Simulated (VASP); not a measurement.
# Ni2SeF2 (P4/mmm) in VASP: a series of runs

The runs below take Ni2SeF2 through single point, with PBE.

Everything below comes from runs of VASP 6.6.1. Logs are shortened: lines on timing, memory, paths and dates and some standing lists are left out, and cuts for length are marked.

## Step 1: The cell of the first run

It takes space group P4/mmm (No. 123, tetragonal). The conventional cell has a = 3.580 Å, b = 3.580 Å, c = 6.768 Å, α = 90.00°, β = 90.00°, γ = 90.00°. Ni (site symmetry 4mm) has 4 F at 2.14 Å and 1 Se at 2.20 Å and 1 Ni at 2.36 Å within 2.8 Å. Within 2.9 Å of Se (site symmetry 4/mmm) lie 2 Ni at 2.20 Å. Within 2.8 Å of F (site symmetry mmm) lie 4 Ni at 2.14 Å and 4 F at 2.53 Å.

The cell was generated, and may not be a known phase.

## Step 2: Single point, PBE, collinear spin, ferromagnetic start

INCAR

```
PREC = Accurate
ENCUT = 600
EDIFF = 1E-6
ISMEAR = 0
SIGMA = 0.15
LREAL = False
LASPH = True
NELM = 200
ALGO = Normal
ISIF = 2
LWAVE = False
LCHARG = False
ISPIN = 2
MAGMOM = 2 2 0 0 0
LORBIT = 11
LMAXMIX = 4
GGA = PE
NBANDS = 32
GGA_COMPAT = False
```

KPOINTS

```
regular mesh
0
Gamma
  3 3 2
```

POSCAR

```
Ni2SeF2
1.0
    3.5802886812      0.0000000000      0.0000000000
    0.0000000000      3.5802886812      0.0000000000
    0.0000000000      0.0000000000      6.7676608413
Ni Se F
2 1 2
Direct
    0.0000000000      0.0000000000      0.3255861048
    0.0000000000      0.0000000000      0.6744138952
    0.0000000000      0.0000000000      0.0000000000
    0.0000000000      0.5000000000      0.5000000000
    0.5000000000      0.0000000000      0.5000000000
```

Potentials or basis: VASP PAW PBE potentials, release 64 (Ni, Se, F).

The run is started by

```sh
$ cat potpaw_PBE.64/Ni/POTCAR potpaw_PBE.64/Se/POTCAR potpaw_PBE.64/F/POTCAR > POTCAR
$ mpirun -np 1 vasp_std > vasp.out
```

OUTCAR:

```text
PREC = Accurate
   ENCUT = 600
   EDIFF = 1E-6
   ISMEAR = 0
   LREAL = False
   LASPH = True
   NELM = 200
   ISIF = 2
   ISPIN = 2
   LORBIT = 11
   GGA = PE

 ion  position               nearest neighbor table
   1  0.000  0.000  0.326-   4 2.14   5 2.14   4 2.14   5 2.14   3 2.20   2 2.36
   2  0.000  0.000  0.674-   4 2.14   5 2.14   4 2.14   5 2.14   3 2.20   1 2.36
   3  0.000  0.000  0.000-   1 2.20   2 2.20
   4  0.000  0.500  0.500-   1 2.14   2 2.14   1 2.14   2 2.14
   5  0.500  0.000  0.500-   1 2.14   2 2.14   1 2.14   2 2.14

  LATTYP: Found a simple tetragonal cell.
 ALAT       =     3.5802886812
 C/A-ratio  =     1.8902556313

  Lattice vectors:

 A1 = (   3.5802886812,   0.0000000000,   0.0000000000)
 A2 = (   0.0000000000,   3.5802886812,   0.0000000000)
 A3 = (   0.0000000000,   0.0000000000,   6.7676608413)

Analysis of symmetry for initial positions (statically):
=====================================================================
 Subroutine PRICEL returns:
 Original cell was already a primitive cell.

 Routine SETGRP: Setting up the symmetry group for a
 simple tetragonal supercell.

 Subroutine GETGRP returns: Found 16 space group operations
 (whereof 16 operations were pure point group operations)
 out of a pool of 16 trial point group operations.

The static configuration has the point symmetry D_4h.

Analysis of symmetry for dynamics (positions and initial velocities):
=====================================================================
 Subroutine PRICEL returns:
 Original cell was already a primitive cell.

 Routine SETGRP: Setting up the symmetry group for a
 simple tetragonal supercell.

 Subroutine GETGRP returns: Found 16 space group operations
 (whereof 16 operations were pure point group operations)
 out of a pool of 16 trial point group operations.

The dynamic configuration has the point symmetry D_4h.

Analysis of structural, dynamic, and magnetic symmetry:
=====================================================================
 Subroutine PRICEL returns:
 Original cell was already a primitive cell.

 Routine SETGRP: Setting up the symmetry group for a
 simple tetragonal supercell.

 Subroutine GETGRP returns: Found 16 space group operations
 (whereof 16 operations were pure point group operations)
 out of a pool of 16 trial point group operations.

The overall configuration has the point symmetry D_4h.

 Subroutine INISYM returns: Found 16 space group operations
 (whereof 16 operations are pure point group operations),
 and found     1 'primitive' translations

----------------------------------------------------------------------------------------

                                     Primitive cell

  volume of cell :      86.7510

  direct lattice vectors                    reciprocal lattice vectors
     3.580288681  0.000000000  0.000000000     0.279307086  0.000000000  0.000000000
     0.000000000  3.580288681  0.000000000     0.000000000  0.279307086  0.000000000
     0.000000000  0.000000000  6.767660841     0.000000000  0.000000000  0.147761542

  length of vectors
     3.580288681  3.580288681  6.767660841     0.279307086  0.279307086  0.147761542

  position of ions in fractional coordinates (direct lattice)
     0.000000000  0.000000000  0.325586105
     0.000000000  0.000000000  0.674413895
     0.000000000  0.000000000  0.000000000
     0.000000000  0.500000000  0.500000000
     0.500000000  0.000000000  0.500000000

  ion indices of the primitive-cell ions
   primitive index   ion index
                 1           1
                 2           2
                 3           3
                 4           4
                 5           5

----------------------------------------------------------------------------------------

 KPOINTS: regular mesh

Automatic generation of k-mesh.
 Grid dimensions read from file:
 generate k-points for:    3    3    2

 Generating k-lattice:

  Cartesian coordinates                     Fractional coordinates (reciprocal lattice)
     0.093102362  0.000000000  0.000000000     0.333333333  0.000000000  0.000000000
     0.000000000  0.093102362  0.000000000     0.000000000  0.333333333  0.000000000
     0.000000000  0.000000000  0.073880771     0.000000000  0.000000000  0.500000000

  Length of vectors
     0.093102362  0.093102362  0.073880771

  Shift w.r.t. Gamma in fractional coordinates (k-lattice)
     0.000000000  0.000000000  0.000000000

 Subroutine IBZKPT returns following result:
 ===========================================

 Found      6 irreducible k-points:

 Following reciprocal coordinates:
            Coordinates               Weight
  0.000000  0.000000  0.000000      1.000000
  0.333333  0.000000  0.000000      4.000000
  0.333333  0.333333  0.000000      4.000000
  0.000000  0.000000  0.500000      1.000000
  0.333333  0.000000  0.500000      4.000000
  0.333333  0.333333  0.500000      4.000000
   k-points           NKPTS =      6   k-points in BZ     NKDIM =      6   number of bands    NBANDS=     32
   number of dos      NEDOS =    301   number of ions     NIONS =      5
   total plane-waves  NPLWV =  48600
   dimension x,y,z NGX =    30 NGY =   30 NGZ =   54
   dimension x,y,z NGXF=    60 NGYF=   60 NGZF=  108
   ions per type =               2   1   2
   NGX,Y,Z   is equivalent  to a cutoff of  13.93, 13.93, 13.26 a.u.
   NGXF,Y,Z  is equivalent  to a cutoff of  27.86, 27.86, 26.53 a.u.
 SYSTEM =  unknown system
   PREC   = accura    normal or accurate (medium, high low for compatibility)
   ISTART =      0    job   : 0-new  1-cont  2-samecut
   ICHARG =      2    charge: 1-file 2-atom 10-const
   ISPIN  =      2    spin polarized calculation?
   LNONCOLLINEAR =      F non collinear calculations
   LSORBIT =      F    spin-orbit coupling
   LASPH  =      T    aspherical Exc in radial PAW
   ENCUT  =  600.0 eV  44.10 Ry    6.64 a.u.   7.15  7.15 13.52*2*pi/ulx,y,z
   NELM   =    200;   NELMIN=  2; NELMDL= -5     # of ELM steps
   EDIFF  = 0.1E-05   stopping-criterion for ELM
   LREAL  =      F    real-space projection
   EDIFFG = 0.1E-04   stopping-criterion for IOM
   NSW    =      0    number of steps for IOM
   IBRION =     -1    ionic relax: 0-MD 1-quasi-New 2-CG
   NFREE  =      0    steps in history (QN), initial steepest desc. (CG)
   ISIF   =      2    stress and relaxation
   ISYM   =      2    0-nonsym 1-usesym 2-fastsym
   POTIM  = 0.5000    time-step for ionic-motion
   TEBEG  =    0.0;   TEEND  =   0.0 temperature during run
   PSTRESS=    0.0 pullay stress
   NELECT =      40.0000    total number of electrons
   NUPDOWN=      -1.0000    fix difference up-down
   EMIN   =  10.00;   EMAX   =-10.00  energy-range for DOS
   EFERMI =   0.00;   METHOD = LEGACY
   ISMEAR =     0;   SIGMA  =   0.15  broadening in eV -4-tet -1-fermi 0-gaus
   EFERMI_NEDOS =   21; number of points for ismear=-14 and -15
   IALGO  =     38    algorithm
   IMIX   =      4    mixing-type and parameters
     AMIX     =   0.40;   BMIX     =  1.00
     AMIX_MAG =   1.60;   BMIX_MAG =  1.00
  volume/ion in A,a.u.               =      17.35       117.08
  Fermi-wavevector in a.u.,A,eV,Ry     =   1.264746  2.390023 21.763636  1.599582
  Thomas-Fermi vector in A             =   2.398035
   LORBIT       =     11    0 simple, 1 ext, 2 COOP (PROOUT), +10 PAW based schemes
   GGA     = PE    functional components
   LHFCALC =     F    Hartree Fock is set to
   AEXX    =    0.0000 exact exchange contribution
   IVDW    =     0    specifies the selected vdW correction
   LEPSILON=     F    determine dielectric tensor
   LRPA    =     F    only Hartree local field effects (RPA)
 spin polarized calculation
 Gauss-broadening in eV      SIGMA  =   0.15
  energy-cutoff  :      600.00
  volume of cell :       86.75
 maximum number of plane-waves:      2908
 NGX is ok and might be reduce to    30

 number of electron      40.0000004 magnetization       2.6664888

 Free energy of the ion-electron system (eV)
  ---------------------------------------------------
  ext. energy  EPLUGINS =         0.00000000
  ---------------------------------------------------
  free energy    TOTEN  =       -20.71609116 eV

  energy without entropy =      -20.66073722  energy(sigma->0) =      -20.68841419

 E-fermi :   2.2389     XC(G=0):  -9.2390

 val. band max:        2.2192736598   @ k =   0.3333   0.3333   0.5000
 cond. band min:       2.2406710699   @ k =   0.0000   0.0000   0.5000
 fundamental gap:      0.0213974101
 Fermi energy:         2.2389476611

 spin component 1

 k-point     1 :       0.0000    0.0000    0.0000
  band No.  band energies     occupation
      1     -21.6394      1.00000
      2     -20.6032      1.00000
      3     -10.8798      1.00000
      4      -4.4364      1.00000
      5      -4.4364      1.00000
      6      -4.2808      1.00000
[... 199 lines left out ...]
     31      15.5294      0.00000
     32      15.8639      0.00000
 Fermi energy:         2.2389476611

 spin component 2

 k-point     1 :       0.0000    0.0000    0.0000
  band No.  band energies     occupation
      1     -21.4505      1.00000
      2     -20.3960      1.00000
      3     -10.8359      1.00000
      4      -4.1991      1.00000
      5      -4.1991      1.00000
      6      -4.0264      1.00000
[... 199 lines left out ...]
     31      15.6194      0.00000
     32      15.9776      0.00000

------------------------ aborting loop because EDIFF is reached ----------------------------------------

  FORCE on cell =-STRESS in cart. coord.  units (eV):
  Direction    XX          YY          ZZ          XY          YZ          ZX
  --------------------------------------------------------------------------------------
  -------------------------------------------------------------------------------------
  Total       -0.0304774     -0.0304774      0.4393731      0.0000000     -0.0000000     -0.0000000
  in kB       -0.5628767     -0.5628767      8.1146421      0.0000000     -0.0000000     -0.0000000
  external PRESSURE =       2.3296296 kB  Pullay stress =       0.0000000 kB

 VOLUME and BASIS-vectors are now :
 -----------------------------------------------------------------------------
  energy-cutoff  :      600.00
  volume of cell :       86.75
      direct lattice vectors                 reciprocal lattice vectors
     3.580288681  0.000000000  0.000000000     0.279307086  0.000000000  0.000000000
     0.000000000  3.580288681  0.000000000     0.000000000  0.279307086  0.000000000
     0.000000000  0.000000000  6.767660841     0.000000000  0.000000000  0.147761542

 POSITION                                       TOTAL-FORCE (eV/Angst)
 -----------------------------------------------------------------------------------
      0.00000      0.00000      2.20346         0.000000      0.000000      0.023255
      0.00000      0.00000      4.56420         0.000000      0.000000     -0.023255
      0.00000      0.00000      0.00000         0.000000      0.000000      0.000000
      0.00000      1.79014      3.38383         0.000000      0.000000      0.000000
      1.79014      0.00000      3.38383         0.000000      0.000000      0.000000
 -----------------------------------------------------------------------------------
    total drift:                                0.000000      0.000000      0.000000

  FREE ENERGIE OF THE ION-ELECTRON SYSTEM (eV)
  ---------------------------------------------------
  free  energy   TOTEN  =       -20.7160911581 eV

  energy  without entropy=      -20.6607372170  energy(sigma->0) =      -20.68841419

 total charge

# of ion       s       p       d       tot
------------------------------------------
    1        0.320   0.336   8.303   8.959
    2        0.320   0.336   8.303   8.959
    3        1.464   2.262   0.051   3.777
    4        1.738   4.317   0.000   6.055
    5        1.738   4.317   0.000   6.055
--------------------------------------------------
tot          5.581  11.568  16.657  33.806

 magnetization (x)

# of ion       s       p       d       tot
------------------------------------------
    1        0.017   0.002   1.162   1.181
    2        0.017   0.002   1.162   1.181
    3        0.001   0.016  -0.002   0.014
    4        0.001   0.104   0.000   0.105
    5        0.001   0.104   0.000   0.105
--------------------------------------------------
tot          0.037   0.227   2.322   2.586
```

Wall time 56 s (1 thread of Intel Xeon 8481C, shared host); peak memory 0.26 GiB.

Results:

* Free energy: -20.7161 eV
* Pressure: 0.2 GPa
* Largest force: 0.023 eV/Å
* Net moment: 2.67 μB per cell
* Site moments: Ni +1.18; Se +0.01; F +0.10 μB
* Valence electrons inside the program's atomic spheres: Ni 8.96; Se 3.78; F 6.05

Forces on the atoms (eV/Å):
```
Ni   0.000  0.000  0.023
Ni   0.000  0.000 -0.023
Se   0.000  0.000  0.000
F    0.000  0.000  0.000
F    0.000  0.000  0.000
```

Stress tensor (GPa, compression positive):
```
-0.06  0.00  0.00
 0.00 -0.06  0.00
 0.00  0.00  0.81
```

Caveat: the k points lie up to 0.58 Å⁻¹ apart; semilocal functionals often make such compounds metallic where correlation or magnetic order opens a gap, which also shifts bond lengths. With open d or f shells a metallic result of PBE can be an artefact of self-interaction; +U or a hybrid may open a gap.

(Continued in part 2 of 2.)
